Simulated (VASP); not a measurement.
# Ca2HfI (P6/mmm) in VASP: further runs

Runs on Ca2HfI. Level: PBE. Tasks: single point, relaxation of cell and atoms.

Everything below comes from runs of VASP 6.6.1. Logs are shortened: lines on timing, memory, paths and dates and some standing lists are left out, and cuts for length are marked.

**1. The cell of the first run**

Symmetry: P6/mmm, No. 191, hexagonal system. The conventional cell has a = 5.998 Å, b = 5.998 Å, c = 5.625 Å, α = 90.00°, β = 90.00°, γ = 120.00°. Ca (site symmetry -6m2) has 3 Ca at 3.46 Å and 3 Hf at 3.46 Å and 6 I at 4.46 Å within 4.6 Å. Within 3.7 Å of Hf (site symmetry 6/mmm) lie 2 I at 2.81 Å and 6 Ca at 3.46 Å. I (site symmetry 6/mmm) has 2 Hf at 2.81 Å within 3.7 Å.

The cell was generated, and may not be a known phase.

**2. Single point, PBE**

The input, INCAR:

```
PREC = Accurate
ENCUT = 500
EDIFF = 1E-6
ISMEAR = 0
SIGMA = 0.1
LREAL = False
LASPH = True
NELM = 120
ALGO = Normal
ISIF = 2
LWAVE = False
LCHARG = False
GGA = PE
NBANDS = 26
GGA_COMPAT = False
```

The input, KPOINTS:

```
regular mesh
0
Gamma
  6 6 4
```

The input, POSCAR:

```
Ca2HfI
1.0
    5.9982641684      0.0000000034      0.0000000000
   -2.9991320872      5.1946491467      0.0000000000
    0.0000000000      0.0000000000      5.6250750322
Ca Hf I
2 1 1
Direct
    0.3333333333      0.6666666667      0.5000000000
    0.6666666667      0.3333333333      0.5000000000
    0.0000000000      0.0000000000      0.5000000000
    0.0000000000      0.0000000000      0.0000000000
```

Potentials or basis: VASP PAW PBE potentials, release 64 (Ca_sv, Hf_pv, I).

The run is started by

```sh
$ cat potpaw_PBE.64/Ca_sv/POTCAR potpaw_PBE.64/Hf_pv/POTCAR potpaw_PBE.64/I/POTCAR > POTCAR
$ mpirun -np 1 vasp_std > vasp.out
```

OUTCAR:

```text
PREC = Accurate
   ENCUT = 500
   EDIFF = 1E-6
   ISMEAR = 0
   LREAL = False
   LASPH = True
   NELM = 120
   ISIF = 2
   GGA = PE

 ion  position               nearest neighbor table
   1  0.333  0.667  0.500-   3 3.46   3 3.46   3 3.46
   2  0.667  0.333  0.500-   3 3.46   3 3.46   3 3.46
   3  0.000  0.000  0.500-   4 2.81   4 2.81   1 3.46   2 3.46   1 3.46   2 3.46   2 3.46   1 3.46

   4  0.000  0.000  0.000-   3 2.81   3 2.81

  LATTYP: Found a hexagonal cell.
 ALAT       =     5.9982641684
 C/A-ratio  =     0.9377838112

  Lattice vectors:

 A1 = (   5.9982641684,   0.0000000034,   0.0000000000)
 A2 = (  -2.9991320872,   5.1946491467,   0.0000000000)
 A3 = (   0.0000000000,   0.0000000000,   5.6250750322)

Analysis of symmetry for initial positions (statically):
=====================================================================
 Subroutine PRICEL returns:
 Original cell was already a primitive cell.

 Routine SETGRP: Setting up the symmetry group for a
 hexagonal supercell.

 Subroutine GETGRP returns: Found 24 space group operations
 (whereof 24 operations were pure point group operations)
 out of a pool of 24 trial point group operations.

The static configuration has the point symmetry D_6h.

Analysis of symmetry for dynamics (positions and initial velocities):
=====================================================================
 Subroutine PRICEL returns:
 Original cell was already a primitive cell.

 Routine SETGRP: Setting up the symmetry group for a
 hexagonal supercell.

 Subroutine GETGRP returns: Found 24 space group operations
 (whereof 24 operations were pure point group operations)
 out of a pool of 24 trial point group operations.

The dynamic configuration has the point symmetry D_6h.

 Subroutine INISYM returns: Found 24 space group operations
 (whereof 24 operations are pure point group operations),
 and found     1 'primitive' translations

----------------------------------------------------------------------------------------

                                     Primitive cell

  volume of cell :     175.2710

[... 82 lines left out ...]
   ISPIN  =      1    spin polarized calculation?
   LNONCOLLINEAR =      F non collinear calculations
   LSORBIT =      F    spin-orbit coupling
   LASPH  =      T    aspherical Exc in radial PAW
   ENCUT  =  500.0 eV  36.75 Ry    6.06 a.u.  10.94 10.94 10.26*2*pi/ulx,y,z
   NELM   =    120;   NELMIN=  2; NELMDL= -5     # of ELM steps
   EDIFF  = 0.1E-05   stopping-criterion for ELM
   LREAL  =      F    real-space projection
   EDIFFG = 0.1E-04   stopping-criterion for IOM
   NSW    =      0    number of steps for IOM
   IBRION =     -1    ionic relax: 0-MD 1-quasi-New 2-CG
   NFREE  =      0    steps in history (QN), initial steepest desc. (CG)
   ISIF   =      2    stress and relaxation
   ISYM   =      2    0-nonsym 1-usesym 2-fastsym
   POTIM  = 0.5000    time-step for ionic-motion
   TEBEG  =    0.0;   TEEND  =   0.0 temperature during run
   PSTRESS=    0.0 pullay stress
   NELECT =      37.0000    total number of electrons
   NUPDOWN=      -1.0000    fix difference up-down
   EMIN   =  10.00;   EMAX   =-10.00  energy-range for DOS
   EFERMI =   0.00;   METHOD = LEGACY
   ISMEAR =     0;   SIGMA  =   0.10  broadening in eV -4-tet -1-fermi 0-gaus
   EFERMI_NEDOS =   21; number of points for ismear=-14 and -15
   IALGO  =     38    algorithm
   IMIX   =      4    mixing-type and parameters
     AMIX     =   0.40;   BMIX     =  1.00
     AMIX_MAG =   1.60;   BMIX_MAG =  1.00
  volume/ion in A,a.u.               =      43.82       295.70
  Fermi-wavevector in a.u.,A,eV,Ry     =   0.974777  1.842062 12.928128  0.950191
  Thomas-Fermi vector in A             =   2.105264
   LORBIT       =      0    0 simple, 1 ext, 2 COOP (PROOUT), +10 PAW based schemes
   GGA     = PE    functional components
   LHFCALC =     F    Hartree Fock is set to
   AEXX    =    0.0000 exact exchange contribution
   IVDW    =     0    specifies the selected vdW correction
   LEPSILON=     F    determine dielectric tensor
   LRPA    =     F    only Hartree local field effects (RPA)
 non-spin polarized calculation
 Gauss-broadening in eV      SIGMA  =   0.10
  energy-cutoff  :      500.00
  volume of cell :      175.27
 maximum number of plane-waves:      4467
 NGX is ok and might be reduce to    48

 number of electron      36.9999997 magnetization

 Free energy of the ion-electron system (eV)
  ---------------------------------------------------
  ext. energy  EPLUGINS =         0.00000000
  ---------------------------------------------------
  free energy    TOTEN  =       -13.62438791 eV

  energy without entropy =      -13.59636701  energy(sigma->0) =      -13.61037746

 E-fermi :   2.6526     XC(G=0):  -7.5110

 val. band max:        2.6314878807   @ k =   0.0000   0.0000   0.0000
 cond. band min:       2.6611017609   @ k =   0.1667   0.0000   0.2500
 fundamental gap:      0.0296138801
 Fermi energy:         2.6525716212

 k-point     1 :       0.0000    0.0000    0.0000
  band No.  band energies     occupation
      1     -39.2742      2.00000
      2     -39.2418      2.00000
      3     -28.9530      2.00000
      4     -28.6886      2.00000
      5     -28.6886      2.00000
      6     -20.4196      2.00000
[... 598 lines left out ...]
     25       4.8425      0.00000
     26       4.8425      0.00000

------------------------ aborting loop because EDIFF is reached ----------------------------------------

  FORCE on cell =-STRESS in cart. coord.  units (eV):
  Direction    XX          YY          ZZ          XY          YZ          ZX
  --------------------------------------------------------------------------------------
  -------------------------------------------------------------------------------------
  Total        0.3968120      0.3968120      0.0080006     -0.0000000      0.0000000      0.0000000
  in kB        3.6273150      3.6273150      0.0731343     -0.0000000      0.0000000      0.0000000
  external PRESSURE =       2.4425881 kB  Pullay stress =       0.0000000 kB

 VOLUME and BASIS-vectors are now :
 -----------------------------------------------------------------------------
  energy-cutoff  :      500.00
  volume of cell :      175.27
      direct lattice vectors                 reciprocal lattice vectors
     5.998264168  0.000000003  0.000000000     0.166714898  0.096252891  0.000000000
    -2.999132087  5.194649147  0.000000000    -0.000000000  0.192505783  0.000000000
     0.000000000  0.000000000  5.625075032     0.000000000  0.000000000  0.177775406

 POSITION                                       TOTAL-FORCE (eV/Angst)
 -----------------------------------------------------------------------------------
     -0.00000      3.46310      2.81254         0.000000     -0.000000     -0.000000
      2.99913      1.73155      2.81254         0.000000      0.000000      0.000000
      0.00000      0.00000      2.81254        -0.000000     -0.000000      0.000000
      0.00000      0.00000      0.00000        -0.000000     -0.000000      0.000000
 -----------------------------------------------------------------------------------
    total drift:                                0.000000      0.000000     -0.000000

  FREE ENERGIE OF THE ION-ELECTRON SYSTEM (eV)
  ---------------------------------------------------
  free  energy   TOTEN  =       -13.6243879092 eV

  energy  without entropy=      -13.5963670125  energy(sigma->0) =      -13.61037746
```

OSZICAR:

```text
N       E                     dE             d eps       ncg     rms          rms(c)
DAV:   1     0.265725971623E+03    0.26573E+03   -0.17244E+04  1140   0.118E+03
DAV:   2     0.607570310357E+01   -0.25965E+03   -0.25504E+03  1262   0.334E+02
DAV:   3    -0.130202971616E+02   -0.19096E+02   -0.18815E+02  1930   0.631E+01
DAV:   4    -0.145564943073E+02   -0.15362E+01   -0.15290E+01  1744   0.149E+01
DAV:   5    -0.146176816538E+02   -0.61187E-01   -0.61147E-01  1662   0.297E+00    0.279E+01
DAV:   6    -0.138120658779E+02    0.80562E+00   -0.38022E+00  1406   0.599E+00    0.155E+01
DAV:   7    -0.136473916118E+02    0.16467E+00   -0.10577E+00  1506   0.310E+00    0.552E+00
DAV:   8    -0.136163418198E+02    0.31050E-01   -0.17601E-01  1474   0.153E+00    0.616E-01
DAV:   9    -0.136197795738E+02   -0.34378E-02   -0.15739E-02  1594   0.440E-01    0.484E-01
DAV:  10    -0.136227531744E+02   -0.29736E-02   -0.56633E-03  1542   0.250E-01    0.298E-01
DAV:  11    -0.136237484745E+02   -0.99530E-03   -0.98418E-04  1410   0.119E-01    0.451E-02
DAV:  12    -0.136242950746E+02   -0.54660E-03   -0.74397E-04  1274   0.855E-02    0.919E-02
DAV:  13    -0.136243846782E+02   -0.89604E-04   -0.21055E-04  1532   0.411E-02    0.115E-02
DAV:  14    -0.136243866947E+02   -0.20165E-05   -0.62648E-06  1384   0.106E-02    0.386E-03
DAV:  15    -0.136243878497E+02   -0.11550E-05   -0.26678E-06  1162   0.572E-03    0.442E-03
DAV:  16    -0.136243879092E+02   -0.59492E-07   -0.13842E-07  1032   0.193E-03
   1 F= -.13624388E+02 E0= -.13610377E+02  d E =-.280209E-01
```

Wall time 88 s (1 thread of Intel Xeon 8481C, shared host); peak memory 0.36 GiB.

What came out:

```yaml
Free_energy: -13.6244 eV
Pressure: 0.2 GPa
Band_gap_on_the_k_mesh: zero (an odd number of electrons rules out a gap without spin polarisation)
```

Caveat: spin-orbit coupling is left out, which moves the levels of the heavy elements.

**3. Relaxation of cell and atoms, PBE**

This run uses another cell than the first one, of 27.75 Å³/atom.

The input, INCAR:

```
ALGO = Normal ; EDIFF = 1E-7
EDIFFG = -0.04 ; ENCUT = 500
GGA = PE ; GGA_COMPAT = F
IBRION = 2 ; ISIF = 3
ISMEAR = 0 ; LASPH = T
LCHARG = F ; LREAL = F
LWAVE = F ; NELM = 120
NELMIN = 4 ; NSW = 90
PREC = Accurate ; SIGMA = 0.1
```

The input, KPOINTS:

```
k-points
0
Gamma
  6 6 4
```

The input, POSCAR:

```
Ca2HfI
1.0
    5.0542024100      0.0000000000      0.0000000000
   -2.5271012100      4.3770676900      0.0000000000
    0.0000000000      0.0000000000      5.0168489000
Ca Hf I
2 1 1
Direct
    0.3333333300      0.6666666700      0.5000000000
    0.6666666700      0.3333333300      0.5000000000
    0.0000000000      0.0000000000      0.5000000000
    0.0000000000      0.0000000000      0.0000000000
```

Potentials or basis: VASP PAW PBE potentials, release 64 (Ca_sv, Hf_pv, I).

The run is started by

```sh
$ cat potpaw_PBE.64/Ca_sv/POTCAR potpaw_PBE.64/Hf_pv/POTCAR potpaw_PBE.64/I/POTCAR > POTCAR
$ mpirun -np 1 vasp_std > vasp.out
```

Wall time 4 min (1 thread of Intel Xeon 8481C, shared host); peak memory 0.28 GiB.

Results (log left out):

```
Free energy                           : -13.6108 eV
Relaxed volume                        : 44.49 Å³/atom
Relaxed cell                          : a = 6.045 Å, b = 6.045 Å, c = 5.624 Å, α = 90.00°, β = 90.00°, γ = 120.00°
Space group after relaxing (to 0.1 Å) : P6/mmm (No. 191)
Energy gained by relaxing             : 715.4 meV/atom
Ionic steps                           : 7
Pressure after relaxing               : -0.1 GPa
Band gap on the k mesh                : zero (an odd number of electrons rules out a gap without spin polarisation)
```

The path:
| step | energy change (eV) | largest force (eV/Å) | pressure (GPa) | volume (Å³) |
| --- | --- | --- | --- | --- |
| 1 | 0.0000 | 0.0000 | 19.99 | 110.99 |
| 2 | -2.6180 | 0.0000 | 0.08 | 176.27 |
| 3 | -2.6186 | 0.0000 | 0.61 | 171.07 |
| 4 | -2.6203 | 0.0000 | 0.41 | 172.89 |
| 5 | -2.8355 | 0.0000 | -0.33 | 179.55 |
| 6 | -2.8539 | 0.0000 | -0.49 | 181.90 |
| 7 | -2.8616 | 0.0000 | -0.05 | 177.94 |

Final structure:
```
Ca Hf I
1.0
     6.04457    0.00000    0.00000
    -3.02228    5.23475    0.00000
     0.00000    0.00000    5.62365
Ca Hf I
2 1 1
Direct
  0.33333 0.66667 0.50000
  0.66667 0.33333 0.50000
  0.00000 0.00000 0.50000
  0.00000 0.00000 0.00000
```

Levels at points of the mesh, in eV from the Fermi level:
| k point | band 14 | band 15 | band 16 | band 17 | band 18 | band 19 | band 20 | band 21 | band 22 |
| --- | --- | --- | --- | --- | --- | --- | --- | --- | --- |
| (0.00, 0.00, 0.00) | -4.23 | -4.23 | -3.60 | -0.13 | -0.13 | -0.02 | -0.02 | 0.41 | 1.33 |
| (0.50, 0.00, 0.00) | -4.64 | -4.29 | -2.27 | -1.03 | -0.85 | -0.34 | -0.32 | 0.25 | 1.22 |
| (0.00, 0.00, 0.50) | -4.44 | -4.44 | -2.89 | 0.01 | 0.06 | 0.06 | 0.37 | 0.37 | 1.25 |
| (0.50, 0.00, 0.50) | -4.69 | -4.51 | -1.68 | -1.59 | -0.82 | 0.31 | 0.61 | 0.69 | 1.19 |

Caveat: the volume moved by over 15 % at a fixed basis, so the end points are rough; spin-orbit coupling is left out, which moves the levels of the heavy elements.

The gap in the log of VASP goes by the Fermi energy; the results here count the filled bands.